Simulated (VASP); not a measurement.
Input of a VASP 6.6.1 run:

POSCAR

```
PtSe2
1.0
    3.7286503679      0.0000000000      0.0000000000
   -1.8643251839      3.2291059405      0.0000000000
    0.0000000000      0.0000000000      5.2771565786
Pt Se
1 2
Direct
    0.0000000000      0.0000000000      0.0000000000
    0.3333333333      0.6666666667      0.2462188989
    0.6666666667      0.3333333333      0.7537811011
```

Contents of INCAR.step1:

```
ALGO = Normal
EDIFF = 1E-4
ENCUT = 520
GGA = PE
ISMEAR = -1
LASPH = T
LCHARG = F
LREAL = F
LWAVE = T
NBANDS = 18
NELM = 80
PREC = Accurate
SIGMA = 0.02
```

Contents of INCAR.step2:

```
ALGO = Normal
BPARAM = 11.95
CPARAM = 0.0093
EDIFF = 1E-6
ENCUT = 520
ISIF = 2
ISMEAR = -1
ISTART = 1
IVDW_NL = 2
LASPH = T
LCHARG = F
LMIXTAU = T
LREAL = F
LUSE_VDW = T
LWAVE = F
METAGGA = R2SCAN
NBANDS = 18
NELM = 80
PREC = Accurate
SIGMA = 0.02
```

KPOINTS

```
k-points
0
Gamma
  12 12 6
```

Potentials or basis: VASP PAW PBE potentials, release 64 (Pt, Se).

Run with:

```console
$ cat potpaw_PBE.64/Pt/POTCAR potpaw_PBE.64/Se/POTCAR > POTCAR
$ cp INCAR.step1 INCAR
$ mpirun -np 1 vasp_std > vasp.out
$ cp INCAR.step2 INCAR
$ mpirun -np 1 vasp_std > vasp.out
```

Question: Predict the largest force.

Answer: 0.038 eV/Å.

Question: Predict the pressure.

Answer: 0.5 GPa.

Stress tensor (GPa, compression positive):
```
0.51 0.00 0.00
0.00 0.51 0.00
0.00 0.00 0.37
```

Caveat: the PAW data sets were made with another functional, which shifts forces and pressure a little.

Run time: the VASP run behind this (3 atoms in its input) took 5.3 min of wall time on one MPI rank of Intel Xeon Platinum 8124M (Skylake/Cascade Lake). The host was shared, so the time is rough.
